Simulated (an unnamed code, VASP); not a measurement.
Two plane-wave programs on ScRu3

```
Sc Ru
1.0
     3.88608    0.00000    0.00000
     0.00000    3.88608    0.00000
     0.00000    0.00000    3.88608
Sc Ru
1 3
Direct
  0.00000 0.00000 0.00000
  0.00000 0.50000 0.50000
  0.50000 0.00000 0.50000
  0.50000 0.50000 0.00000
```

Alike in both runs: functional PBE; dispersion D3(BJ); k mesh 6 × 6 × 6; no spin polarisation.

The unnamed code relaxed the structure, and its values are those at the end. VASP's run is a single point on that final structure, the one shown.

```csv
,VASP,unnamed code
version,VASP 6.6.1,unnamed code
potentials or method,"VASP PAW PBE potentials, release 64 (Sc_sv, Ru_pv), cutoff 520 eV","plane waves, PAW"
occupations,"fermi-dirac, width 0.1 eV",fermi-dirac
valence electrons in the cell,53,59
```

|  | VASP | unnamed code | unnamed code less VASP |
| --- | --- | --- | --- |
| pressure (GPa) | 0.3 | 0.0 | -0.28 |

VASP's potentials hold 53 valence electrons a cell and the unnamed code's 59, so a difference there can come from the potentials and not from the codes. The unnamed code's warnings: stress scf threshold loose.
